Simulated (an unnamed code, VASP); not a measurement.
**One calculation of SiGe, two programs**

```
CELL_PARAMETERS angstrom
3.89565 0.00000 0.00000
-1.94782 3.37373 0.00000
0.00000 0.00000 6.53942
ATOMIC_POSITIONS crystal
Si 0.33333 0.66667 0.00088
Si 0.66667 0.33333 0.50088
Ge 0.33333 0.66667 0.37312
Ge 0.66667 0.33333 0.87312
```

Change from the starting cell: strained cell.

Alike in both runs: functional PBEsol; k mesh 9 × 9 × 6; occupations gaussian, width 0.02 eV; no spin polarisation.

The unnamed code relaxed the structure, and its values are those at the end. VASP's run is a single point on that final structure, the one shown.

|  | VASP | unnamed code |
| --- | --- | --- |
| version | VASP 6.6.1 | unnamed code |
| potentials or method | VASP PAW PBE potentials, release 64 (Si, Ge_d) | scalar-relativistic, plane waves, PAW |
| plane-wave cutoff (eV) | 500 | 420 |
| valence electrons in the cell | 36 | 36 |

|  | VASP | unnamed code | unnamed code less VASP |
| --- | --- | --- | --- |
| gap on the k mesh at the Fermi level (eV) | 0.33 | 0.33 | -0.001 |
| least direct gap on the mesh (eV) | 0.53 | 0.53 | -0.005 |
| pressure (GPa) | -1.0 | -1.0 | +0.05 |

VASP's potentials were made for PBE, not for PBEsol, and the unnamed code warns of the same on its side. The unnamed code's warnings: stress scf threshold loose.

Time and hardware:

- unnamed code: 1.6 s of wall time on 8 threads of an Intel Xeon 6975P-C (Granite Rapids), started by `dft run input.yaml --threads 8 --pin off --max-ram 22528MiB --backend cpu --events-out ev --progress --plain --runs-dir out`.

Each time is that of a single run on a host shared with other jobs, which can slow it. The unnamed code's time covers its whole relaxation, of 3 steps. The unnamed code was a development build.
